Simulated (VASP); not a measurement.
A run of VASP 6.6.1 is set up as follows.

File INCAR:

```
SYSTEM = ZrTeSe
PREC     = Accurate       ! precision mode
ENCUT    = 520            ! plane-wave cutoff, eV
EDIFF    = 1E-6           ! SCF threshold, eV
ISMEAR   = 0              ! smearing method
SIGMA    = 0.01           ! smearing width, eV
LREAL    = .FALSE.        ! projectors in reciprocal space
LASPH    = .TRUE.         ! aspherical terms in the spheres
NELM     = 80             ! most SCF steps
ALGO     = Normal         ! electronic algorithm
ISIF     = 2              ! what is computed and relaxed
LWAVE    = .FALSE.        ! write WAVECAR
LCHARG   = .FALSE.        ! write CHGCAR
LDIPOL   = .TRUE.       
IDIPOL   = 3            
DIPOL    = 0.5 0.5 0.285
GGA      = PE             ! functional
NBANDS   = 19             ! bands
```

File KPOINTS:

```
Automatic mesh
0
G
  6 6 1
  0 0 0
```

File POSCAR:

```
ZrTeSe
1.0
    3.8274347994      0.0000000000      0.0000000000
   -1.9137173997      3.3146557676      0.0000000000
    0.0000000000      0.0000000000     31.6293141208
Zr Se Te
1 1 1
Direct
    0.3333333333      0.6666666667      0.2886784345
    0.6666666667      0.3333333333      0.3378524831
    0.6666666667      0.3333333333      0.2271075742
```

Potentials or basis: VASP PAW PBE potentials, release 64 (Zr_sv, Se, Te).

The run is started by

```console
$ cat potpaw_PBE.64/Zr_sv/POTCAR potpaw_PBE.64/Se/POTCAR potpaw_PBE.64/Te/POTCAR > POTCAR
$ mpirun -np 1 vasp_std > vasp.out
```

Question: Estimate the largest force.

Answer: 0.188 eV/Å.

Question: Predict the band gap on the k mesh.

Answer: 0.52 eV, indirect (least direct gap 0.82 eV).

Forces in eV/Å, atoms in the order of the input:
```
Zr   0.000  0.000  0.091
Se   0.000  0.000  0.096
Te   0.000  0.000 -0.188
```

Caveat: spin-orbit coupling is left out, which moves the levels of the heavy elements.

Time and hardware: the PBE single point behind this (3 atoms in its input) took 79 s of wall time on one MPI rank of Intel Xeon 6975P-C (Granite Rapids). The host was shared with other jobs, which can slow a run.
